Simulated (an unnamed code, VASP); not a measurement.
## Cd2C3 in VASP and in the unnamed code

```
Cd C
1.0
     1.33155    0.76877   12.70748
    -1.33155    0.76877   12.70748
     0.00000   -1.53755   12.70748
Cd C
2 3
Direct
  0.38839 0.38839 0.38839
  0.61161 0.61161 0.61161
  0.00000 0.00000 0.00000
  0.16667 0.16667 0.16667
  0.83333 0.83333 0.83333
```

Alike in both runs: functional PBE; k mesh 6 × 6 × 6; occupations gaussian, width 0.1 eV; no spin polarisation.

The unnamed code relaxed the structure, and its values are those at the end. VASP's run is a single point on that final structure, the one shown.

```csv
,VASP,unnamed code
version,VASP 6.6.1,unnamed code
potentials or method,"VASP PAW PBE potentials, release 64 (Cd, C)","scalar-relativistic, plane waves, PAW"
plane-wave cutoff (eV),520,420
valence electrons in the cell,36,52
```

|  | VASP | unnamed code | unnamed code less VASP |
| --- | --- | --- | --- |
| gap on the k mesh at the Fermi level (eV) | none | none | - |
| pressure (GPa) | 0.9 | 0.1 | -0.82 |
| rms of the force components (eV/Å) | 0.020 | 0.000 | -0.0191 |

A gap of «none» marks a metal or a gap that the smearing closes. VASP's potentials hold 36 valence electrons a cell and the unnamed code's 52, so a difference there can come from the potentials and not from the codes.

The k mesh is coarse, so the values compare programs but aren't converged.

Run times:

- unnamed code: 123 s of wall time on 1 thread of an Arm Neoverse V2, started by `dft run input.yaml --threads 1 --pin off --max-ram 2560MiB --backend cpu --events-out ev --progress --plain --runs-dir out`.

Each time is that of a single run on a shared host, so it is rough. The unnamed code's time covers its whole relaxation, of 31 steps. The unnamed code was a development build.
